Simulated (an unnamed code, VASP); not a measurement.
LiW3N3: VASP beside the unnamed code

```xyz
7
Lattice="4.0852 0.0759 0.0165 0.0759 4.0964 0.0084 0.0165 0.0084 4.0056" Properties=species:S:1:pos:R:3 pbc="T T T"
Li   -0.1244    3.8111    4.0167
W     0.1329    2.1578    2.0757
W     2.2885    0.2188    2.0320
W     1.9999    1.9655   -0.1076
N     2.1260    4.0702    4.0597
N    -0.0802    1.9832    0.1272
N     0.1087    0.2742    1.8703
```

Change from the starting cell: cell x1, atoms moved at random (sigma 0.15 Å) and cell strained at random (1.5 %), then relaxed without symmetry.

Alike in both runs: task relaxation of cell and atoms; functional PBE; k mesh 6 × 6 × 6; occupations gaussian, width 0.2 eV; no spin polarisation.

|  | VASP | unnamed code |
| --- | --- | --- |
| version | VASP 6.6.1 | unnamed code |
| potentials or method | VASP PAW PBE potentials, release 64 (Li_sv, W_sv, N) | scalar-relativistic, plane waves, PAW |
| plane-wave cutoff (eV) | 600 | 420 |
| valence electrons in the cell | 60 | 60 |

|  | VASP | unnamed code | unnamed code less VASP |
| --- | --- | --- | --- |
| gap on the k mesh at the Fermi level, each at its own relaxed structure (eV) | none | none | - |
| relaxed volume (Å³/atom) | 10.41 | 10.38 | -0.031 |
| relaxed length of the cell vector where the two differ most in proportion (Å) | 4.178 | 4.173 | -0.0045 |

A gap of «none» marks a metal or a gap that the smearing closes.

Spin-orbit coupling is off throughout. Noted on VASP's run: the cutoff is under 1.25 times that of the potentials, so the pressure is a little rough.

Time and hardware:

- unnamed code: 209 s of wall time on 1 thread of an Arm Neoverse V2, started by `dft run input.yaml --threads 1 --pin off --max-ram 2048MiB --backend cpu --events-out ev --progress --plain --runs-dir out`.

Each time is that of a single run on a shared host, so it is rough. The unnamed code's time covers its whole relaxation, of 8 steps. The unnamed code was a development build. These times show the scale of the cost.
